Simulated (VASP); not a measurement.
# BaTiO3 (Amm2) in VASP: single point with PBE+U

Aim: the single point of BaTiO3 with PBE+U.

All numbers are computed with VASP 6.6.1; they aren't measurements. Logs are shortened: lines on timing, memory, paths and dates and some standing lists are left out, and cuts for length are marked.

## Step 1: The cell of the first run

It takes space group Amm2 (No. 38, orthorhombic). The conventional cell has a = 3.673 Å, b = 5.265 Å, c = 6.875 Å, α = 90.00°, β = 90.00°, γ = 90.00°. Ba (site symmetry mm2) has 12 O at 2.64 to 3.55 Å and 8 Ti at 3.21 to 3.97 Å and 2 Ba at 3.67 Å within 4.0 Å. Within 2.5 Å of Ti (site symmetry mm2) lie 6 O at 1.85 to 2.36 Å. O (site symmetry mm2) has 2 Ti at 1.85 Å within 2.5 Å. Within 3.0 Å of O (site symmetry m) lie 2 Ti at 1.98 to 2.36 Å and 6 O at 2.58 to 2.87 Å and 4 Ba at 2.77 to 2.91 Å.

## Step 2: Single point, PBE+U

Contents of INCAR:

```
SYSTEM = BaTiO3
ALGO = Normal
EDIFF = 1E-6
ENCUT = 1340
GGA = PE
GGA_COMPAT = .FALSE.
ISIF = 2
ISMEAR = 0
LASPH = .TRUE.
LCHARG = .FALSE.
LDAU = .TRUE.
LDAUJ = 0 0 0
LDAUL = -1 2 -1
LDAUPRINT = 1
LDAUTYPE = 2
LDAUU = 0 4 0
LMAXMIX = 4
LREAL = .FALSE.
LWAVE = .FALSE.
NBANDS = 28
NELM = 200
PREC = Accurate
SIGMA = 0.05
```

Contents of KPOINTS:

```
k-points
0
G
  6 6 6
  0 0 0
```

Contents of POSCAR:

```
BaTiO3
1.0
    3.6725724695      0.0000000000      0.0000000000
    0.0000000000      2.6326738165      3.4375282762
    0.0000000000     -2.6326738165      3.4375282762
Ba Ti O
1 1 3
Direct
    0.0000000000      0.0080771855      0.0080771855
    0.5000000000      0.5197092867      0.5197092867
    0.0000000000      0.4916268346      0.4916268346
    0.5000000000      0.4938075389      0.9829991543
    0.5000000000      0.9829991543      0.4938075389
```

Potentials or basis: VASP PAW PBE potentials, release 64 (Ba_sv, Ti_sv, O_h).

Launch:

```sh
$ cat potpaw_PBE.64/Ba_sv/POTCAR potpaw_PBE.64/Ti_sv/POTCAR potpaw_PBE.64/O_h/POTCAR > POTCAR
$ mpirun -np 1 vasp_std > vasp.out
```

OUTCAR:

```text
SYSTEM = BaTiO3
   EDIFF = 1E-6
   ENCUT = 1340
   GGA = PE
   ISIF = 2
   ISMEAR = 0
   LASPH = .TRUE.
   LREAL = .FALSE.
   NELM = 200
   PREC = Accurate

 ion  position               nearest neighbor table
   1  0.000  0.008  0.008-   3 2.64   3 2.64   4 2.77   5 2.77   4 2.77   5 2.77   5 2.91   4 2.91
                             5 2.91   4 2.91   2 3.21   2 3.21   2 3.21   2 3.21   2 3.83   2 3.83
   2  0.500  0.520  0.520-   3 1.85   3 1.85   5 1.98   4 1.98   1 3.21   1 3.21   1 3.21   1 3.21
                             1 3.83   1 3.83
   3  0.000  0.492  0.492-   2 1.85   2 1.85   1 2.64   1 2.64
   4  0.500  0.494  0.983-   2 1.98   1 2.77   1 2.77   1 2.91   1 2.91
   5  0.500  0.983  0.494-   2 1.98   1 2.77   1 2.77   1 2.91   1 2.91

  LATTYP: Found a base centered orthorhombic cell.
 ALAT       =     5.2653476330
 B/A-ratio  =     1.3057175008
 C/A-ratio  =     0.6974985747

  Lattice vectors:

 A1 = (   0.0000000000,   2.6326738165,  -3.4375282762)
 A2 = (   0.0000000000,   2.6326738165,   3.4375282762)
 A3 = (   3.6725724695,   0.0000000000,   0.0000000000)

Analysis of symmetry for initial positions (statically):
=====================================================================
 Subroutine PRICEL returns:
 Original cell was already a primitive cell.

 Routine SETGRP: Setting up the symmetry group for a
 base centered orthorhombic supercell.

 Subroutine GETGRP returns: Found  4 space group operations
 (whereof  4 operations were pure point group operations)
 out of a pool of  8 trial point group operations.

The static configuration has the point symmetry C_2v.

Analysis of symmetry for dynamics (positions and initial velocities):
=====================================================================
 Subroutine PRICEL returns:
 Original cell was already a primitive cell.

 Routine SETGRP: Setting up the symmetry group for a
 base centered orthorhombic supercell.

 Subroutine GETGRP returns: Found  4 space group operations
 (whereof  4 operations were pure point group operations)
 out of a pool of  8 trial point group operations.

The dynamic configuration has the point symmetry C_2v.

 Subroutine INISYM returns: Found  4 space group operations
 (whereof  4 operations are pure point group operations),
 and found     1 'primitive' translations

----------------------------------------------------------------------------------------

                                     Primitive cell

  volume of cell :      66.4728

  direct lattice vectors                    reciprocal lattice vectors
     3.672572469  0.000000000  0.000000000     0.272288705  0.000000000  0.000000000
     0.000000000  2.632673817  3.437528276     0.000000000  0.189920983  0.145453349
     0.000000000 -2.632673817  3.437528276     0.000000000 -0.189920983  0.145453349

  length of vectors
     3.672572469  4.329846657  4.329846657     0.272288705  0.239220937  0.239220937

  position of ions in fractional coordinates (direct lattice)
     0.000000000  0.008077185  0.008077185
     0.500000000  0.519709287  0.519709287
     0.000000000  0.491626835  0.491626835
     0.500000000  0.493807539  0.982999154
     0.500000000  0.982999154  0.493807539

  ion indices of the primitive-cell ions
   primitive index   ion index
                 1           1
                 2           2
                 3           3
                 4           4
                 5           5

----------------------------------------------------------------------------------------

 KPOINTS: k-points

Automatic generation of k-mesh.
 Grid dimensions read from file:
 generate k-points for:    6    6    6

 Generating k-lattice:

  Cartesian coordinates                     Fractional coordinates (reciprocal lattice)
     0.045381451  0.000000000  0.000000000     0.166666667  0.000000000  0.000000000
     0.000000000  0.031653497  0.024242225     0.000000000  0.166666667  0.000000000
     0.000000000 -0.031653497  0.024242225     0.000000000  0.000000000  0.166666667

  Length of vectors
     0.045381451  0.039870156  0.039870156

  Shift w.r.t. Gamma in fractional coordinates (k-lattice)
     0.000000000  0.000000000  0.000000000

 Subroutine IBZKPT returns following result:
 ===========================================

 Found     52 irreducible k-points:

 Following reciprocal coordinates:
            Coordinates               Weight
  0.000000  0.000000  0.000000      1.000000
  0.166667  0.000000  0.000000      2.000000
  0.333333  0.000000  0.000000      2.000000
  0.500000  0.000000  0.000000      1.000000
  0.000000  0.166667 -0.000000      4.000000
  0.166667  0.166667 -0.000000      8.000000
[... 16 lines left out ...]
  0.333333  0.333333  0.166667      8.000000
  0.500000  0.333333  0.166667      4.000000
 [... further k-points ...]
   k-points           NKPTS =     52   k-points in BZ     NKDIM =     52   number of bands    NBANDS=     28
   number of dos      NEDOS =    301   number of ions     NIONS =      5
   total plane-waves  NPLWV = 139968
   dimension x,y,z NGX =    48 NGY =   54 NGZ =   54
   dimension x,y,z NGXF=    96 NGYF=  108 NGZF=  108
   ions per type =               1   1   3
   NGX,Y,Z   is equivalent  to a cutoff of  21.73, 20.73, 20.73 a.u.
   NGXF,Y,Z  is equivalent  to a cutoff of  43.46, 41.47, 41.47 a.u.
 SYSTEM =  BaTiO3
   PREC   = accura    normal or accurate (medium, high low for compatibility)
   ISTART =      0    job   : 0-new  1-cont  2-samecut
   ICHARG =      2    charge: 1-file 2-atom 10-const
   ISPIN  =      1    spin polarized calculation?
   LNONCOLLINEAR =      F non collinear calculations
   LSORBIT =      F    spin-orbit coupling
   LASPH  =      T    aspherical Exc in radial PAW
   ENCUT  = 1340.0 eV  98.49 Ry    9.92 a.u.  10.96 12.92 12.92*2*pi/ulx,y,z
   NELM   =    200;   NELMIN=  2; NELMDL= -5     # of ELM steps
   EDIFF  = 0.1E-05   stopping-criterion for ELM
   LREAL  =      F    real-space projection
   EDIFFG = 0.1E-04   stopping-criterion for IOM
   NSW    =      0    number of steps for IOM
   IBRION =     -1    ionic relax: 0-MD 1-quasi-New 2-CG
   NFREE  =      0    steps in history (QN), initial steepest desc. (CG)
   ISIF   =      2    stress and relaxation
   ISYM   =      2    0-nonsym 1-usesym 2-fastsym
   POTIM  = 0.5000    time-step for ionic-motion
   TEBEG  =    0.0;   TEEND  =   0.0 temperature during run
   PSTRESS=    0.0 pullay stress
   NELECT =      40.0000    total number of electrons
   NUPDOWN=      -1.0000    fix difference up-down
   EMIN   =  10.00;   EMAX   =-10.00  energy-range for DOS
   EFERMI =   0.00;   METHOD = LEGACY
   ISMEAR =     0;   SIGMA  =   0.05  broadening in eV -4-tet -1-fermi 0-gaus
   EFERMI_NEDOS =   21; number of points for ismear=-14 and -15
   IALGO  =     38    algorithm
   IMIX   =      4    mixing-type and parameters
     AMIX     =   0.40;   BMIX     =  1.00
     AMIX_MAG =   1.60;   BMIX_MAG =  1.00
  volume/ion in A,a.u.               =      13.29        89.72
  Fermi-wavevector in a.u.,A,eV,Ry     =   1.382124  2.611835 25.990747  1.910266
  Thomas-Fermi vector in A             =   2.506844
   LORBIT       =      0    0 simple, 1 ext, 2 COOP (PROOUT), +10 PAW based schemes
 LDA+U is selected, type is set to LDAUTYPE =  2
   angular momentum for each species LDAUL =    -1    2   -1
   U (eV)           for each species LDAUU =   0.0  4.0  0.0
   J (eV)           for each species LDAUJ =   0.0  0.0  0.0
   GGA     = PE    functional components
   LHFCALC =     F    Hartree Fock is set to
   AEXX    =    0.0000 exact exchange contribution
   IVDW    =     0    specifies the selected vdW correction
   LEPSILON=     F    determine dielectric tensor
   LRPA    =     F    only Hartree local field effects (RPA)
 non-spin polarized calculation
 Gauss-broadening in eV      SIGMA  =   0.05
  energy-cutoff  :     1340.00
  volume of cell :       66.47
 maximum number of plane-waves:      7436
 NGX is ok and might be reduce to    48

atom =   2  type =  2  l = 2

 onsite density matrix

spin component  1

  0.1256  0.0000  0.0000  0.0000  0.0000
  0.0000  0.2173  0.0000  0.0000  0.0000
  0.0000  0.0000  0.1475  0.0000 -0.0819
  0.0000  0.0000  0.0000  0.1252  0.0000
  0.0000  0.0000 -0.0819  0.0000  0.2272

spin component  2

  0.1256  0.0000  0.0000  0.0000  0.0000
  0.0000  0.2173  0.0000  0.0000  0.0000
  0.0000  0.0000  0.1475  0.0000 -0.0819
  0.0000  0.0000  0.0000  0.1252  0.0000
  0.0000  0.0000 -0.0819  0.0000  0.2272

 occupancies and eigenvectors

  o =  0.0963  v =  0.0000  0.0000 -0.8478  0.0000 -0.5303  0.0000  0.0000  0.0000  0.0000  0.0000      0.0000  0.0000  0.0000  0.0000  0.0000  0.0000  0.0000  0.0000  0.0000  0.0000
  o =  0.0963  v =  0.0000  0.0000  0.0000  0.0000  0.0000  0.0000  0.0000 -0.8478  0.0000 -0.5303      0.0000  0.0000  0.0000  0.0000  0.0000  0.0000  0.0000  0.0000  0.0000  0.0000
  o =  0.1252  v =  0.0000  0.0000  0.0000  1.0000  0.0000  0.0000  0.0000  0.0000  0.0000  0.0000      0.0000  0.0000  0.0000  0.0000  0.0000  0.0000  0.0000  0.0000  0.0000  0.0000
  o =  0.1252  v =  0.0000  0.0000  0.0000  0.0000  0.0000  0.0000  0.0000  0.0000  1.0000  0.0000      0.0000  0.0000  0.0000  0.0000  0.0000  0.0000  0.0000  0.0000  0.0000  0.0000
  o =  0.1256  v =  0.0000  0.0000  0.0000  0.0000  0.0000  1.0000  0.0000  0.0000  0.0000  0.0000      0.0000  0.0000  0.0000  0.0000  0.0000  0.0000  0.0000  0.0000  0.0000  0.0000
  o =  0.1256  v =  1.0000  0.0000  0.0000  0.0000  0.0000  0.0000  0.0000  0.0000  0.0000  0.0000      0.0000  0.0000  0.0000  0.0000  0.0000  0.0000  0.0000  0.0000  0.0000  0.0000
  o =  0.2173  v =  0.0000  0.0000  0.0000  0.0000  0.0000  0.0000  1.0000  0.0000  0.0000  0.0000      0.0000  0.0000  0.0000  0.0000  0.0000  0.0000  0.0000  0.0000  0.0000  0.0000
  o =  0.2173  v =  0.0000  1.0000  0.0000  0.0000  0.0000  0.0000  0.0000  0.0000  0.0000  0.0000      0.0000  0.0000  0.0000  0.0000  0.0000  0.0000  0.0000  0.0000  0.0000  0.0000
  o =  0.2784  v =  0.0000  0.0000  0.0000  0.0000  0.0000  0.0000  0.0000 -0.5303  0.0000  0.8478      0.0000  0.0000  0.0000  0.0000  0.0000  0.0000  0.0000  0.0000  0.0000  0.0000
  o =  0.2784  v =  0.0000  0.0000 -0.5303  0.0000  0.8478  0.0000  0.0000  0.0000  0.0000  0.0000      0.0000  0.0000  0.0000  0.0000  0.0000  0.0000  0.0000  0.0000  0.0000  0.0000

 number of electron      40.0000000 magnetization

 Free energy of the ion-electron system (eV)
  ---------------------------------------------------
  ext. energy  EPLUGINS =         0.00000000
  ---------------------------------------------------
  free energy    TOTEN  =       -35.28252668 eV

  energy without entropy =      -35.28252668  energy(sigma->0) =      -35.28252668

 E-fermi :   4.9116     XC(G=0): -11.0368

 val. band max:        4.6674994416   @ k =   0.0000   0.0000   0.0000
 cond. band min:       5.9581056491   @ k =   0.0000   0.0000   0.0000
 fundamental gap:      1.2906062075
 Fermi energy:         4.9115522162

 k-point     1 :       0.0000    0.0000    0.0000
  band No.  band energies     occupation
      1     -53.6010      2.00000
      2     -29.9068      2.00000
      3     -29.8562      2.00000
      4     -29.6576      2.00000
      5     -21.0605      2.00000
      6     -13.4749      2.00000
[... 20 lines left out ...]
     27      10.0562      0.00000
     28      10.7477      0.00000

 k-point     2 :       0.1667    0.0000    0.0000
  band No.  band energies     occupation
      1     -53.6001      2.00000
      2     -29.9052      2.00000
      3     -29.8891      2.00000
      4     -29.6562      2.00000
      5     -21.0105      2.00000
      6     -13.2466      2.00000
[... 20 lines left out ...]
     27      10.6035      0.00000
     28      11.4257      0.00000

 k-point     3 :       0.3333    0.0000    0.0000
  band No.  band energies     occupation
      1     -53.5984      2.00000
      2     -29.9541      2.00000
      3     -29.9019      2.00000
      4     -29.6534      2.00000
      5     -20.9076      2.00000
      6     -12.7552      2.00000
[... 616 lines left out ...]
      3     -29.9073      2.00000
      4     -29.6624      2.00000
      5     -20.8715      2.00000
      6     -12.7880      2.00000
[... 20 lines left out ...]
     27      11.8204      0.00000
     28      12.2628      0.00000

 k-point    24 :       0.5000    0.3333    0.1667
  band No.  band energies     occupation
      1     -53.5973      2.00000
      2     -29.9849      2.00000
      3     -29.9055      2.00000
      4     -29.6610      2.00000
      5     -20.8257      2.00000
      6     -12.4725      2.00000
[... 20 lines left out ...]
     27      12.0107      0.00000
     28      12.5094      0.00000

 [... further k-points ...]
[... 5 lines left out ...]
  --------------------------------------------------------------------------------------
  -------------------------------------------------------------------------------------
  Total       12.2138310     12.6841843    -11.6707196      0.0000000      0.0000000      0.0000000
  in kB      294.3871076    305.7239221   -281.2966190      0.0000000      0.0000000      0.0000000
  external PRESSURE =     106.2714702 kB  Pullay stress =       0.0000000 kB

 VOLUME and BASIS-vectors are now :
 -----------------------------------------------------------------------------
  energy-cutoff  :     1340.00
  volume of cell :       66.47
      direct lattice vectors                 reciprocal lattice vectors
     3.672572469  0.000000000  0.000000000     0.272288705  0.000000000  0.000000000
     0.000000000  2.632673817  3.437528276     0.000000000  0.189920983  0.145453349
     0.000000000 -2.632673817  3.437528276     0.000000000 -0.189920983  0.145453349

 POSITION                                       TOTAL-FORCE (eV/Angst)
 -----------------------------------------------------------------------------------
      0.00000      0.00000      0.05553         0.000000      0.000000     -0.041395
      1.83629      0.00000      3.57303         0.000000      0.000000      2.243143
      0.00000      0.00000      3.37996         0.000000      0.000000     -0.712175
      1.83629     -1.28788      5.07656         0.000000      0.051786     -0.744786
      1.83629      1.28788      5.07656         0.000000     -0.051786     -0.744786
 -----------------------------------------------------------------------------------
    total drift:                                0.000000      0.000000      0.001001

  FREE ENERGIE OF THE ION-ELECTRON SYSTEM (eV)
  ---------------------------------------------------
  free  energy   TOTEN  =       -35.2825266762 eV

  energy  without entropy=      -35.2825266762  energy(sigma->0) =      -35.28252668
```

It took 5.9 min on 1 thread of Intel Xeon Platinum 8559C (Emerald Rapids), shared host; peak memory 0.64 GiB.

Results:

```
Free energy            : -35.2825 eV
Pressure               : 10.6 GPa
Largest force          : 2.243 eV/Å
Band gap on the k mesh : 1.29 eV
```

Forces in eV/Å, atoms in the order of the input:
```
Ba   0.000  0.000 -0.041
Ti   0.000  0.000  2.243
O    0.000  0.000 -0.712
O    0.000  0.052 -0.745
O    0.000 -0.052 -0.745
```

Stress tensor (GPa, compression positive):
```
 29.44   0.00   0.00
  0.00  30.57   0.00
  0.00   0.00 -28.13
```

Levels at points of the mesh, in eV from the valence-band top:
```csv
k point,band 18,band 19,band 20,band 21,band 22,band 23
"(0.00, 0.00, 0.00)",-1.23,-1.17,0.00,1.29,1.32,2.53
"(0.50, 0.00, 0.00)",-2.38,-2.21,-0.31,2.02,2.93,3.86
"(0.00, 0.50, 0.00)",-1.63,-1.36,-1.36,1.93,2.70,3.14
"(0.50, 0.50, 0.00)",-1.24,-1.11,-0.88,2.29,3.41,3.84
"(0.00, 0.50, 0.50)",-2.07,-1.96,-0.22,2.47,2.95,3.31
"(0.50, 0.50, 0.50)",-0.84,-0.41,-0.13,3.16,4.00,4.05
```

Eigenvalues of the final occupation matrices:
| site | spin | trace | eigenvalues |
| --- | --- | --- | --- |
| site 2 d | 1 | 0.84 | 0.10 0.13 0.13 0.22 0.28 |
| site 2 d | 2 | 0.84 | 0.10 0.13 0.13 0.22 0.28 |

Caveat: the stress differs along the axes, from -28 to 31 GPa; spin-orbit coupling is left out, which moves the levels of the heavy elements; forces of over 1 eV/Å act on the atoms, so gaps and moduli don't describe the material at rest. A k mesh can miss the band edges.
